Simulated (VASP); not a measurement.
# RhN (Pm-3m) in VASP: single point with LDA+U

Aim: the single point of RhN with LDA+U.

All numbers are computed with VASP 6.6.1; they aren't measurements. Logs are shortened: lines on timing, memory, paths and dates and some standing lists are left out, and cuts for length are marked.

## 1. The cell of the first run

The structure is cubic, space group Pm-3m (No. 221). The conventional cell has a = 2.666 Å, b = 2.666 Å, c = 2.666 Å, α = 90.00°, β = 90.00°, γ = 90.00°. Rh (site symmetry m-3m) has 8 N at 2.31 Å and 6 Rh at 2.67 Å within 3.1 Å. Within 3.1 Å of N (site symmetry m-3m) lie 8 Rh at 2.31 Å and 6 N at 2.67 Å.

## 2. Single point, LDA+U

File INCAR:

```
PREC     = Accurate       # precision mode
ENCUT    = 600            # plane-wave cutoff, eV
EDIFF    = 1E-6           # SCF threshold, eV
ISMEAR   = 0              # smearing method
SIGMA    = 0.05           # smearing width, eV
LREAL    = False          # projectors in reciprocal space
LASPH    = True           # aspherical terms in the spheres
NELM     = 200            # most SCF steps
ALGO     = Normal         # electronic algorithm
ISIF     = 2              # what is computed and relaxed
LWAVE    = False          # write WAVECAR
LCHARG   = True           # write CHGCAR
LMAXMIX  = 4              # l up to which the mixer works
LDAU     = True           # DFT+U
LDAUTYPE = 2            
LDAUL    = 2 -1           # shell
LDAUU    = 8 0            # U, eV
LDAUJ    = 0 0          
LDAUPRINT= 1            
LELF     = True           # ELF
LVHAR    = True         
NBANDS   = 17             # bands
GGA_COMPAT= False
```

File KPOINTS:

```
regular mesh
0
Gamma
  7 7 7
```

File POSCAR:

```
RhN
1.0
    2.6663967600      0.0000000000      0.0000000000
    0.0000000000      2.6663967600      0.0000000000
    0.0000000000      0.0000000000      2.6663967600
Rh N
1 1
Direct
    0.0000000000      0.0000000000      0.0000000000
    0.5000000000      0.5000000000      0.5000000000
```

Potentials or basis: VASP PAW LDA potentials, release 64 (Rh_pv, N).

Command:

```sh
cat potpaw_LDA.64/Rh_pv/POTCAR potpaw_LDA.64/N/POTCAR > POTCAR
mpirun -np 1 vasp_std > vasp.out
```

OUTCAR:

```text
PREC = Accurate
   ENCUT = 600
   EDIFF = 1E-6
   ISMEAR = 0
   LREAL = False
   LASPH = True
   NELM = 200
   ISIF = 2

 ion  position               nearest neighbor table
   1  0.000  0.000  0.000-   2 2.31   2 2.31   2 2.31   2 2.31   2 2.31   2 2.31   2 2.31   2 2.31

   2  0.500  0.500  0.500-   1 2.31   1 2.31   1 2.31   1 2.31   1 2.31   1 2.31   1 2.31   1 2.31

  LATTYP: Found a simple cubic cell.
 ALAT       =     2.6663967600

  Lattice vectors:

 A1 = (   2.6663967600,   0.0000000000,   0.0000000000)
 A2 = (   0.0000000000,   2.6663967600,   0.0000000000)
 A3 = (   0.0000000000,   0.0000000000,   2.6663967600)

Analysis of symmetry for initial positions (statically):
=====================================================================
 Subroutine PRICEL returns:
 Original cell was already a primitive cell.

 Routine SETGRP: Setting up the symmetry group for a
 simple cubic supercell.

 Subroutine GETGRP returns: Found 48 space group operations
 (whereof 48 operations were pure point group operations)
 out of a pool of 48 trial point group operations.

The static configuration has the point symmetry O_h .

Analysis of symmetry for dynamics (positions and initial velocities):
=====================================================================
 Subroutine PRICEL returns:
 Original cell was already a primitive cell.

 Routine SETGRP: Setting up the symmetry group for a
 simple cubic supercell.

 Subroutine GETGRP returns: Found 48 space group operations
 (whereof 48 operations were pure point group operations)
 out of a pool of 48 trial point group operations.

The dynamic configuration has the point symmetry O_h .

 Subroutine INISYM returns: Found 48 space group operations
 (whereof 48 operations are pure point group operations),
 and found     1 'primitive' translations

----------------------------------------------------------------------------------------

                                     Primitive cell

  volume of cell :      18.9572

  direct lattice vectors                    reciprocal lattice vectors
     2.666396760  0.000000000  0.000000000     0.375037959  0.000000000  0.000000000
     0.000000000  2.666396760  0.000000000     0.000000000  0.375037959  0.000000000
     0.000000000  0.000000000  2.666396760     0.000000000  0.000000000  0.375037959

  length of vectors
     2.666396760  2.666396760  2.666396760     0.375037959  0.375037959  0.375037959

  position of ions in fractional coordinates (direct lattice)
     0.000000000  0.000000000  0.000000000
     0.500000000  0.500000000  0.500000000

  ion indices of the primitive-cell ions
   primitive index   ion index
                 1           1
                 2           2

----------------------------------------------------------------------------------------

 KPOINTS: regular mesh

Automatic generation of k-mesh.
 Grid dimensions read from file:
 generate k-points for:    7    7    7

 Generating k-lattice:

  Cartesian coordinates                     Fractional coordinates (reciprocal lattice)
     0.053576851  0.000000000  0.000000000     0.142857143  0.000000000  0.000000000
     0.000000000  0.053576851  0.000000000     0.000000000  0.142857143  0.000000000
     0.000000000  0.000000000  0.053576851     0.000000000  0.000000000  0.142857143

  Length of vectors
     0.053576851  0.053576851  0.053576851

  Shift w.r.t. Gamma in fractional coordinates (k-lattice)
     0.000000000  0.000000000  0.000000000

 Subroutine IBZKPT returns following result:
 ===========================================

 Found     20 irreducible k-points:

 Following reciprocal coordinates:
            Coordinates               Weight
  0.000000  0.000000  0.000000      1.000000
  0.142857  0.000000  0.000000      6.000000
  0.285714  0.000000  0.000000      6.000000
  0.428571  0.000000  0.000000      6.000000
  0.142857  0.142857  0.000000     12.000000
  0.285714  0.142857  0.000000     24.000000
[... 12 lines left out ...]
  0.428571  0.428571  0.285714     24.000000
  0.428571  0.428571  0.428571      8.000000
   k-points           NKPTS =     20   k-points in BZ     NKDIM =     20   number of bands    NBANDS=     17
   number of dos      NEDOS =    301   number of ions     NIONS =      2
   total plane-waves  NPLWV =  13824
   dimension x,y,z NGX =    24 NGY =   24 NGZ =   24
   dimension x,y,z NGXF=    48 NGYF=   48 NGZF=   48
   ions per type =               1   1
   NGX,Y,Z   is equivalent  to a cutoff of  14.96, 14.96, 14.96 a.u.
   NGXF,Y,Z  is equivalent  to a cutoff of  29.93, 29.93, 29.93 a.u.
 SYSTEM =  unknown system
   PREC   = accura    normal or accurate (medium, high low for compatibility)
   ISTART =      0    job   : 0-new  1-cont  2-samecut
   ICHARG =      2    charge: 1-file 2-atom 10-const
   ISPIN  =      1    spin polarized calculation?
   LNONCOLLINEAR =      F non collinear calculations
   LSORBIT =      F    spin-orbit coupling
   LASPH  =      T    aspherical Exc in radial PAW
   ENCUT  =  600.0 eV  44.10 Ry    6.64 a.u.   5.33  5.33  5.33*2*pi/ulx,y,z
   NELM   =    200;   NELMIN=  2; NELMDL= -5     # of ELM steps
   EDIFF  = 0.1E-05   stopping-criterion for ELM
   LREAL  =      F    real-space projection
   EDIFFG = 0.1E-04   stopping-criterion for IOM
   NSW    =      0    number of steps for IOM
   IBRION =     -1    ionic relax: 0-MD 1-quasi-New 2-CG
   NFREE  =      0    steps in history (QN), initial steepest desc. (CG)
   ISIF   =      2    stress and relaxation
   ISYM   =      2    0-nonsym 1-usesym 2-fastsym
   POTIM  = 0.5000    time-step for ionic-motion
   TEBEG  =    0.0;   TEEND  =   0.0 temperature during run
   PSTRESS=    0.0 pullay stress
   NELECT =      20.0000    total number of electrons
   NUPDOWN=      -1.0000    fix difference up-down
   EMIN   =  10.00;   EMAX   =-10.00  energy-range for DOS
   EFERMI =   0.00;   METHOD = LEGACY
   ISMEAR =     0;   SIGMA  =   0.05  broadening in eV -4-tet -1-fermi 0-gaus
   EFERMI_NEDOS =   21; number of points for ismear=-14 and -15
   IALGO  =     38    algorithm
   IMIX   =      4    mixing-type and parameters
     AMIX     =   0.40;   BMIX     =  1.00
     AMIX_MAG =   1.60;   BMIX_MAG =  1.00
  volume/ion in A,a.u.               =       9.48        63.96
  Fermi-wavevector in a.u.,A,eV,Ry     =   1.666582  3.149384 37.790128  2.777496
  Thomas-Fermi vector in A             =   2.752753
   LORBIT       =      0    0 simple, 1 ext, 2 COOP (PROOUT), +10 PAW based schemes
 LDA+U is selected, type is set to LDAUTYPE =  2
   angular momentum for each species LDAUL =     2   -1
   U (eV)           for each species LDAUU =   8.0  0.0
   J (eV)           for each species LDAUJ =   0.0  0.0
   GGA     = CA    functional components
   LHFCALC =     F    Hartree Fock is set to
   AEXX    =    0.0000 exact exchange contribution
   IVDW    =     0    specifies the selected vdW correction
   LEPSILON=     F    determine dielectric tensor
   LRPA    =     F    only Hartree local field effects (RPA)
 non-spin polarized calculation
 Gauss-broadening in eV      SIGMA  =   0.05
  energy-cutoff  :      600.00
  volume of cell :       18.96
 maximum number of plane-waves:       651
 NGX is ok and might be reduce to    24

atom =   1  type =  1  l = 2

 onsite density matrix

spin component  1

  0.6507 -0.0000  0.0000  0.0000  0.0000
 -0.0000  0.6507  0.0000  0.0000 -0.0000
  0.0000  0.0000  0.9057 -0.0000  0.0000
  0.0000  0.0000 -0.0000  0.6507  0.0000
  0.0000 -0.0000  0.0000  0.0000  0.9057

spin component  2

  0.6507 -0.0000  0.0000  0.0000  0.0000
 -0.0000  0.6507  0.0000  0.0000 -0.0000
  0.0000  0.0000  0.9057 -0.0000  0.0000
  0.0000  0.0000 -0.0000  0.6507  0.0000
  0.0000 -0.0000  0.0000  0.0000  0.9057

 occupancies and eigenvectors

  o =  0.6507  v =  0.0000  0.3917  0.0000  0.9201 -0.0000  0.0000  0.0000  0.0000  0.0000  0.0000      0.0000  0.0000  0.0000  0.0000  0.0000  0.0000  0.0000  0.0000  0.0000  0.0000
  o =  0.6507  v =  0.0000  0.0000  0.0000  0.0000  0.0000  0.0000  0.3917  0.0000  0.9201 -0.0000      0.0000  0.0000  0.0000  0.0000  0.0000  0.0000  0.0000  0.0000  0.0000  0.0000
  o =  0.6507  v =  0.0000 -0.9201 -0.0000  0.3917 -0.0000  0.0000  0.0000  0.0000  0.0000  0.0000      0.0000  0.0000  0.0000  0.0000  0.0000  0.0000  0.0000  0.0000  0.0000  0.0000
  o =  0.6507  v =  0.0000  0.0000  0.0000  0.0000  0.0000  0.0000 -0.9201 -0.0000  0.3917 -0.0000      0.0000  0.0000  0.0000  0.0000  0.0000  0.0000  0.0000  0.0000  0.0000  0.0000
  o =  0.6507  v =  1.0000  0.0000  0.0000  0.0000  0.0000  0.0000  0.0000  0.0000  0.0000  0.0000      0.0000  0.0000  0.0000  0.0000  0.0000  0.0000  0.0000  0.0000  0.0000  0.0000
  o =  0.6507  v =  0.0000  0.0000  0.0000  0.0000  0.0000  1.0000  0.0000  0.0000  0.0000  0.0000      0.0000  0.0000  0.0000  0.0000  0.0000  0.0000  0.0000  0.0000  0.0000  0.0000
  o =  0.9057  v =  0.0000  0.0000  0.0000  0.0000  0.0000  0.0000  0.0000 -0.0022 -0.0000 -1.0000      0.0000  0.0000  0.0000  0.0000  0.0000  0.0000  0.0000  0.0000  0.0000  0.0000
  o =  0.9057  v =  0.0000  0.0000 -0.0022 -0.0000 -1.0000  0.0000  0.0000  0.0000  0.0000  0.0000      0.0000  0.0000  0.0000  0.0000  0.0000  0.0000  0.0000  0.0000  0.0000  0.0000
  o =  0.9057  v =  0.0000  0.0000  0.0000  0.0000  0.0000  0.0000 -0.0000  1.0000 -0.0000 -0.0022      0.0000  0.0000  0.0000  0.0000  0.0000  0.0000  0.0000  0.0000  0.0000  0.0000
  o =  0.9057  v =  0.0000 -0.0000  1.0000 -0.0000 -0.0022  0.0000  0.0000  0.0000  0.0000  0.0000      0.0000  0.0000  0.0000  0.0000  0.0000  0.0000  0.0000  0.0000  0.0000  0.0000

 number of electron      19.9999999 magnetization

 Free energy of the ion-electron system (eV)
  ---------------------------------------------------
  ext. energy  EPLUGINS =         0.00000000
  ---------------------------------------------------
  free energy    TOTEN  =        -7.80852798 eV

  energy without entropy =       -7.80764653  energy(sigma->0) =       -7.80808726

 E-fermi :  10.6045     XC(G=0): -14.4646

 val. band max:       10.4319459987   @ k =   0.4286   0.0000   0.0000
 cond. band min:      10.6657560798   @ k =   0.4286   0.2857   0.1429
 fundamental gap:      0.2338100811
 Fermi energy:        10.6045326254

 k-point     1 :       0.0000    0.0000    0.0000
  band No.  band energies     occupation
      1     -34.2493      2.00000
      2     -34.2493      2.00000
      3     -34.2493      2.00000
      4      -6.0067      2.00000
      5       3.6094      2.00000
      6       3.6094      2.00000
[... 377 lines left out ...]
      4      -2.1918      2.00000
      5       2.7631      2.00000
      6       2.7631      2.00000
[... 9 lines left out ...]
     16      31.3617      0.00000
     17      33.2274      0.00000

------------------------ aborting loop because EDIFF is reached ----------------------------------------

  FORCE on cell =-STRESS in cart. coord.  units (eV):
  Direction    XX          YY          ZZ          XY          YZ          ZX
  --------------------------------------------------------------------------------------
  -------------------------------------------------------------------------------------
  Total       -1.9083890     -1.9083890     -1.9083890      0.0000000      0.0000000      0.0000000
  in kB     -161.2884096   -161.2884096   -161.2884096      0.0000000      0.0000000      0.0000000
  external PRESSURE =    -161.2884096 kB  Pullay stress =       0.0000000 kB

 VOLUME and BASIS-vectors are now :
 -----------------------------------------------------------------------------
  energy-cutoff  :      600.00
  volume of cell :       18.96
      direct lattice vectors                 reciprocal lattice vectors
     2.666396760  0.000000000  0.000000000     0.375037959  0.000000000  0.000000000
     0.000000000  2.666396760  0.000000000     0.000000000  0.375037959  0.000000000
     0.000000000  0.000000000  2.666396760     0.000000000  0.000000000  0.375037959

 POSITION                                       TOTAL-FORCE (eV/Angst)
 -----------------------------------------------------------------------------------
      0.00000      0.00000      0.00000         0.000000      0.000000      0.000000
      1.33320      1.33320      1.33320         0.000000      0.000000      0.000000
 -----------------------------------------------------------------------------------
    total drift:                                0.000000      0.000000      0.000000

  FREE ENERGIE OF THE ION-ELECTRON SYSTEM (eV)
  ---------------------------------------------------
  free  energy   TOTEN  =        -7.8085279848 eV

  energy  without entropy=       -7.8076465265  energy(sigma->0) =       -7.80808726
```

It took 15 s on 1 thread of Intel Xeon (Emerald Rapids), shared host; peak memory 0.13 GiB.

Results:

```yaml
Free_energy: -7.8085 eV
Pressure: -16.1 GPa
Band_gap_on_the_k_mesh: zero (bands 10 and 11 overlap by 2.81 eV)
```

Levels at points of the mesh, in eV from the Fermi level:
| k point | band 8 | band 9 | band 10 | band 11 | band 12 | band 13 |
| --- | --- | --- | --- | --- | --- | --- |
| (0.00, 0.00, 0.00) | -1.28 | -1.28 | -0.39 | -0.39 | -0.39 | 5.18 |

Eigenvalues of the final occupation matrices:
| site | spin | trace | eigenvalues |
| --- | --- | --- | --- |
| site 1 d | 1 | 3.76 | 0.65 0.65 0.65 0.91 0.91 |
| site 1 d | 2 | 3.76 | 0.65 0.65 0.65 0.91 0.91 |

Caveat: the cell stands under tension; U without spin polarisation on a metal has little footing.

The gap in the log of VASP goes by the Fermi energy; the results here count the filled bands.